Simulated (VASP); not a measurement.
The system is CdSb2C.

```
CELL_PARAMETERS angstrom
3.88361 0.00000 0.00000
-1.94181 3.36331 0.00000
0.00000 0.00000 7.38348
ATOMIC_POSITIONS crystal
Cd 0.33333 0.66667 0.03228
C 0.66667 0.33333 0.50582
Sb 0.33333 0.66667 0.41020
Sb 0.66667 0.33333 0.80169
```

Base run:

| Item | Value |
| --- | --- |
| Program | VASP 6.6.1 |
| Functional | r2SCAN |
| Potentials or basis | VASP PAW PBE potentials, release 64 (Cd, C, Sb) |
| Cutoff | 520 eV |
| k mesh | 12 × 12 × 4 |
| Occupations | fermi-dirac, width 0.02 eV |
| Spin | no spin polarisation |

Its results: band gap on the k mesh zero (bands 13 and 14 overlap by 1.87 eV); pressure 0.2 GPa; largest force 0.057 eV/Å.

Problem. The run is repeated on the same cell with these changes: functional from r2SCAN to PBE. What comes out?

Solution. Band gap on the k mesh zero (bands 13 and 14 overlap by 1.75 eV); pressure 1.6 GPa; largest force 0.168 eV/Å.

Caveats: spin-orbit coupling is left out, which moves the levels of the heavy elements; the PAW data sets were made with another functional, which shifts forces and pressure a little (at least some runs).

Wall times with 4 atoms in the input: PBE single point, 62 s; r2SCAN single point, 3.7 min. They ran on one MPI rank of Intel Xeon 6975P-C (Granite Rapids). Launch command: `mpirun -np 1 vasp_std > vasp.out`. This isn't a like-for-like benchmark. The hosts were shared with other jobs, which can slow a run.
